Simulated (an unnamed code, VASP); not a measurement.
SiC: VASP beside the unnamed code

```
Si C
1.0
    -2.97940    2.97940    2.97940
     2.97940   -2.97940    2.97940
     2.97940    2.97940   -2.97940
Si C
6 6
Cartesian
  4.4691 0.7448 0.0000
  0.0000 1.4897 2.2345
  0.7448 0.0000 4.4691
  0.0000 4.4691 0.7448
  1.4897 2.2345 0.0000
  2.2345 0.0000 1.4897
  0.7448 2.9794 1.4897
  2.9794 -1.4897 2.2345
  2.2345 2.9794 -1.4897
  2.9794 1.4897 0.7448
  -1.4897 2.2345 2.9794
  1.4897 0.7448 2.9794
```

Alike in both runs: task relaxation of cell and atoms; functional PBE; k mesh 4 × 4 × 4; occupations gaussian, width 0.1 eV; no spin polarisation.

```csv
,VASP,unnamed code
version,VASP 6.6.1,unnamed code
potentials or method,"VASP PAW PBE potentials, release 64 (Si, C), cutoff 600 eV","scalar-relativistic, plane waves, PAW"
valence electrons in the cell,48,48
```

|  | VASP | unnamed code | unnamed code less VASP |
| --- | --- | --- | --- |
| gap on the k mesh at the Fermi level, each at its own relaxed structure (eV) | 0.62 | 0.63 | +0.003 |
| relaxed volume (Å³/atom) | 10.34 | 10.33 | -0.009 |
| relaxed cell length with the largest relative difference (Å) | 5.442 | 5.441 | -0.0016 |

Noted on VASP's run: the volume moved by over 15 %.

Time and hardware:

- unnamed code: 23 s of wall time on 1 thread of an Arm Neoverse V2, started by `dft run input.yaml --threads 1 --pin off --max-ram 2560MiB --backend cpu --events-out ev --progress --plain --runs-dir out`.

Each time is that of a single run on a host shared with other jobs, which can slow it. The unnamed code's time covers its whole relaxation, of 7 steps. The unnamed code was a development build. These times show the scale of the cost.
